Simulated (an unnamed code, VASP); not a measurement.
## One calculation of SrTa2O2, two programs

```xyz
10
Lattice="8.3163 0.0000 0.0000 0.0000 8.3163 0.0000 0.0000 0.0000 3.5184" Properties=species:S:1:pos:R:3 pbc="T T T"
Sr    0.0000    0.0000    0.0000
Sr    4.1581    4.1581    0.0000
Ta    0.9379    5.0960    0.0000
Ta    7.3784    3.2202    0.0000
Ta    5.0960    7.3784    0.0000
Ta    3.2202    0.9379    0.0000
O     6.8124    2.6543    1.7592
O     1.5038    5.6619    1.7592
O     2.6543    1.5038    1.7592
O     5.6619    6.8124    1.7592
```

Change from the starting cell: species swapped into the Ho2CdCu2 type (P4/mbm, No. 127).

Alike in both runs: functional PBE; k mesh 4 × 4 × 6; occupations gaussian, width 0.1 eV; no spin polarisation.

The unnamed code relaxed the structure, and its values are those at the end. VASP's run is a single point on that final structure, the one shown.

```csv
,VASP,unnamed code
version,VASP 6.6.1,unnamed code
potentials or method,"VASP PAW PBE potentials, release 64 (Sr_sv, Ta_pv, O)","scalar-relativistic, plane waves, PAW"
plane-wave cutoff (eV),520,420
valence electrons in the cell,88,96
```

VASP gave:

- gap on the k mesh at the Fermi level (eV): none
- pressure (GPa): 0.5
- rms of the force components (eV/Å): 0.030

Question: Which values does the unnamed code return?

Answer: gap on the k mesh at the Fermi level (eV): none; pressure (GPa): 0.2; rms of the force components (eV/Å): 0.009.

A gap of «none» marks a metal or a gap that the smearing closes. The functional is the same, so the differences come from potentials, cutoffs and numerics. VASP's potentials hold 88 valence electrons a cell and the unnamed code's 96, so a difference there can come from the potentials and not from the codes.

Neither program's run includes spin-orbit coupling.

Run times:

- unnamed code: 9.0 min of wall time on 1 thread of an Intel Xeon at 2.7 GHz, started by `dft run input.yaml --threads 1 --pin off --max-ram 2560MiB --backend cpu --events-out ev --progress --plain --runs-dir out`.

Each run was timed once on a shared host, so it is rough. The unnamed code's time covers its whole relaxation, of 20 steps. The unnamed code was a development build.
